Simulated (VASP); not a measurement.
# Au (R3m) in VASP: further runs, part 2 of 2

VASP 6.6.1. Earlier steps stand in the parts before.

## Step 4: Single point, PBEsol (atom 1 (Au) moved +0.135 Å towards its neighbour atom 2 (Au) at 2.870 Å)

Contents of INCAR:

```
PREC = Accurate ; ENCUT = 520
EDIFF = 1E-7 ; ISMEAR = 0
SIGMA = 0.15 ; LREAL = F
LASPH = T ; NELM = 100
ALGO = Fast ; ISIF = 2
LWAVE = F ; LCHARG = F
GGA = PS ; NBANDS = 54
```

Contents of KPOINTS:

```
regular mesh
0
Gamma
  10 10 10
```

Contents of POSCAR:

```
Au
1.0
   -3.3145380000      3.3145380000     -3.3145380000
    3.3145380000     -3.3145380000     -3.3145380000
   -3.3145380000     -3.3145380000      3.3145380000
Au
8
Direct
    0.5000000000      0.5000000000      0.4764847208
    0.5000000000      0.5000000000      0.0000000000
    0.0000000000      0.5000000000      0.5000000000
    0.0000000000      0.5000000000      0.0000000000
    0.5000000000      0.0000000000      0.5000000000
    0.5000000000      0.0000000000      0.0000000000
    0.0000000000      0.0000000000      0.5000000000
    0.0000000000      0.0000000000      0.0000000000
```

Potentials or basis: VASP PAW PBE potentials, release 64 (Au).

Launch:

```sh
$ cat potpaw_PBE.64/Au/POTCAR > POTCAR
$ mpirun -np 1 vasp_std > vasp.out
```

OUTCAR:

```text
PREC = Accurate
   ENCUT = 520
   EDIFF = 1E-7
   ISMEAR = 0
   LREAL = F
   LASPH = T
   NELM = 100
   ISIF = 2
   GGA = PS

 ion  position               nearest neighbor table
   1  0.500  0.500  0.476-   2 2.74   3 2.83   5 2.83   8 2.83   5 2.92   3 2.92   8 2.92   2 3.01
                             7 3.24   4 3.24   6 3.24   7 3.39   6 3.39   4 3.39
   2  0.500  0.500  0.000-   1 2.74   4 2.87   6 2.87   7 2.87   6 2.87   4 2.87   7 2.87   1 3.01
                             5 3.31   5 3.31   8 3.31   3 3.31   8 3.31   3 3.31
   3  0.000  0.500  0.500-   1 2.83   6 2.87   7 2.87   4 2.87   7 2.87   4 2.87   6 2.87   1 2.92
                             5 3.31   8 3.31   8 3.31   2 3.31   5 3.31   2 3.31
   4  0.000  0.500  0.000-   2 2.87   3 2.87   5 2.87   8 2.87   3 2.87   8 2.87   2 2.87   5 2.87
                             1 3.24   7 3.31   7 3.31   6 3.31   6 3.31   1 3.39
   5  0.500  0.000  0.500-   1 2.83   6 2.87   7 2.87   6 2.87   4 2.87   7 2.87   4 2.87   1 2.92
                             2 3.31   2 3.31   8 3.31   8 3.31   3 3.31   3 3.31
   6  0.500  0.000  0.000-   2 2.87   3 2.87   5 2.87   8 2.87   5 2.87   2 2.87   8 2.87   3 2.87
                             1 3.24   7 3.31   7 3.31   4 3.31   4 3.31   1 3.39
   7  0.000  0.000  0.500-   2 2.87   3 2.87   5 2.87   8 2.87   8 2.87   3 2.87   5 2.87   2 2.87
                             1 3.24   6 3.31   6 3.31   4 3.31   4 3.31   1 3.39
   8  0.000  0.000  0.000-   1 2.83   4 2.87   6 2.87   7 2.87   7 2.87   4 2.87   6 2.87   1 2.92
                             3 3.31   3 3.31   2 3.31   5 3.31   2 3.31   5 3.31

  LATTYP: Found a body centered cubic cell.
 ALAT       =     6.6290760000

  Lattice vectors:

 A1 = (  -3.3145380000,   3.3145380000,  -3.3145380000)
 A2 = (   3.3145380000,  -3.3145380000,  -3.3145380000)
 A3 = (  -3.3145380000,  -3.3145380000,   3.3145380000)

Analysis of symmetry for initial positions (statically):
=====================================================================
 Subroutine PRICEL returns:
 Original cell was already a primitive cell.

 Routine SETGRP: Setting up the symmetry group for a
 body centered cubic supercell.

 Subroutine GETGRP returns: Found  6 space group operations
 (whereof  2 operations were pure point group operations)
 out of a pool of 48 trial point group operations.

[... 159 lines left out ...]
 non-spin polarized calculation
 RMM-DIIS sequential band-by-band and
 Gauss-broadening in eV      SIGMA  =   0.15
  energy-cutoff  :      520.00
  volume of cell :      145.66
 maximum number of plane-waves:      3961
 NGX is ok and might be reduce to    48

 number of electron      87.9999986 magnetization

 Free energy of the ion-electron system (eV)
  ---------------------------------------------------
  ext. energy  EPLUGINS =         0.00000000
  ---------------------------------------------------
  free energy    TOTEN  =       -30.89078486 eV

  energy without entropy =      -30.86947112  energy(sigma->0) =      -30.88012799

 E-fermi :   8.2367     XC(G=0): -12.4969

 val. band max:        8.1815173755   @ k =   0.1000   0.1000  -0.2000
 cond. band min:       8.2642921349   @ k =   0.2000   0.0000   0.0000
 fundamental gap:      0.0827747594
 Fermi energy:         8.2367227655

 k-point     1 :       0.0000    0.0000    0.0000
  band No.  band energies     occupation
      1      -1.0180      2.00000
      2       1.5226      2.00000
      3       1.5270      2.00000
      4       1.5270      2.00000
      5       1.5313      2.00000
      6       1.5313      2.00000
[... 1357 lines left out ...]
     53      14.6550      0.00000
     54      15.6407      0.00000

 [... further k-points ...]

------------------------ aborting loop because EDIFF is reached ----------------------------------------

  FORCE on cell =-STRESS in cart. coord.  units (eV):
  Direction    XX          YY          ZZ          XY          YZ          ZX
  --------------------------------------------------------------------------------------
  -------------------------------------------------------------------------------------
  Total       -8.4949190     -8.4949190     -8.4949190      0.1365855     -0.1365855     -0.1365855
  in kB      -93.4417209    -93.4417209    -93.4417209      1.5024021     -1.5024021     -1.5024021
  external PRESSURE =     -93.4417209 kB  Pullay stress =       0.0000000 kB

 VOLUME and BASIS-vectors are now :
 -----------------------------------------------------------------------------
  energy-cutoff  :      520.00
  volume of cell :      145.66
      direct lattice vectors                 reciprocal lattice vectors
    -3.314538000  3.314538000 -3.314538000    -0.150850586  0.000000000 -0.150850586
     3.314538000 -3.314538000 -3.314538000     0.000000000 -0.150850586 -0.150850586
    -3.314538000 -3.314538000  3.314538000    -0.150850586 -0.150850586  0.000000000

 POSITION                                       TOTAL-FORCE (eV/Angst)
 -----------------------------------------------------------------------------------
     -1.57933     -1.57933     -1.73521        -0.418104     -0.418104      0.418104
      0.00000      0.00000     -3.31454         0.338662      0.338662     -0.338662
      0.00000     -3.31454      0.00000        -0.128539      0.090454     -0.090454
      1.65727     -1.65727     -1.65727         0.047495     -0.010211      0.010211
     -3.31454      0.00000      0.00000         0.090454     -0.128539     -0.090454
     -1.65727      1.65727     -1.65727        -0.010211      0.047495      0.010211
     -1.65727     -1.65727      1.65727        -0.010211     -0.010211     -0.047495
      0.00000      0.00000      0.00000         0.090454      0.090454      0.128539
 -----------------------------------------------------------------------------------
    total drift:                                0.000021      0.000021     -0.000021

  FREE ENERGIE OF THE ION-ELECTRON SYSTEM (eV)
  ---------------------------------------------------
  free  energy   TOTEN  =       -30.8907848631 eV

  energy  without entropy=      -30.8694711201  energy(sigma->0) =      -30.88012799
```

OSZICAR:

```text
N       E                     dE             d eps       ncg     rms          rms(c)
DAV:   1     0.596126799029E+03    0.59613E+03   -0.45233E+04 12536   0.158E+03
DAV:   2    -0.129755883710E+02   -0.60910E+03   -0.58236E+03 13400   0.350E+02
DAV:   3    -0.334516742602E+02   -0.20476E+02   -0.20053E+02 13850   0.600E+01
DAV:   4    -0.336741500749E+02   -0.22248E+00   -0.22206E+00 13408   0.641E+00
DAV:   5    -0.336762882576E+02   -0.21382E-02   -0.21374E-02 13456   0.676E-01    0.216E+01
RMM:   6    -0.310304319501E+02    0.26459E+01   -0.68035E+00 12528   0.121E+01    0.138E+01
RMM:   7    -0.309109352217E+02    0.11950E+00   -0.10866E+00 12610   0.422E+00    0.719E+00
RMM:   8    -0.308959195178E+02    0.15016E-01   -0.17774E-01 12644   0.204E+00    0.193E+00
RMM:   9    -0.308904037258E+02    0.55158E-02   -0.30222E-02 12961   0.765E-01    0.180E-01
RMM:  10    -0.308909183583E+02   -0.51463E-03   -0.45152E-03 13157   0.205E-01    0.248E-01
RMM:  11    -0.308907840044E+02    0.13435E-03   -0.13673E-03 13093   0.176E-01    0.299E-02
RMM:  12    -0.308907828264E+02    0.11780E-05   -0.10931E-04 13329   0.469E-02    0.167E-02
RMM:  13    -0.308907845466E+02   -0.17202E-05   -0.19283E-05 13569   0.149E-02    0.109E-02
RMM:  14    -0.308907839948E+02    0.55185E-06   -0.25382E-06 13396   0.576E-03    0.128E-02
RMM:  15    -0.308907848891E+02   -0.89435E-06   -0.62137E-07 10230   0.286E-03    0.260E-03
RMM:  16    -0.308907848631E+02    0.25969E-07   -0.16537E-07  7444   0.186E-03
   1 F= -.30890785E+02 E0= -.30880128E+02  d E =-.213137E-01
```

Run time: 14 min. Hardware: 1 thread of Intel Xeon 6975P-C (Granite Rapids), shared host; peak memory 0.75 GiB.

What came out:

```
Free energy            : -30.8908 eV
Pressure               : -9.3 GPa
Largest force          : 0.724 eV/Å
Band gap on the k mesh : zero (bands 44 and 45 overlap by 2.20 eV)
```

Forces on the atoms (eV/Å):
```
Au  -0.418 -0.418  0.418
Au   0.339  0.339 -0.339
Au  -0.129  0.090 -0.090
Au   0.047 -0.010  0.010
Au   0.090 -0.129 -0.090
Au  -0.010  0.047  0.010
Au  -0.010 -0.010 -0.047
Au   0.090  0.090  0.129
```

Stress tensor (GPa, compression positive):
```
-9.34  0.15 -0.15
 0.15 -9.34 -0.15
-0.15 -0.15 -9.34
```

Caveat: the cell differs from its parent crystal (atom 1 (Au) moved +0.135 Å towards its neighbour atom 2 (Au) at 2.870 Å); the cell stands under tension; the PAW data sets were made with another functional, which shifts forces and pressure a little; spin-orbit coupling is left out, which moves the levels of the heavy elements.

## Step 5: Summary

| cell | further INCAR settings | gap on the mesh (eV) | pressure (GPa) | largest force (eV/Å) |
| --- | --- | --- | --- | --- |
| as given, atomic positions A | ALGO = Fast; EDIFF = 1e-06; NBANDS = 54 | none | -7.8 | 2.15 |
| as given, atomic positions B | ALGO = Fast; EDIFF = 1e-07; NBANDS = 54 | none | -8.8 | 1.33 |
| as given, atomic positions C | ALGO = Fast; EDIFF = 1e-07; NBANDS = 54 | none | -9.3 | 0.72 |

Alike in all rows: task single point; level PBEsol; potentials or basis VASP PAW PBE potentials, release 64 (Au); no spin polarisation; k mesh 10 × 10 × 10; cutoff (eV) 520; smearing gaussian 0.15 eV.

Caveats: the cell stands under tension; the PAW data sets were made with another functional, which shifts forces and pressure a little; spin-orbit coupling is left out, which moves the levels of the heavy elements.

Total energies depend on the potentials used, so only differences within one code and one set of settings carry meaning.

The gap in the log of VASP goes by the Fermi energy; the results here count the filled bands.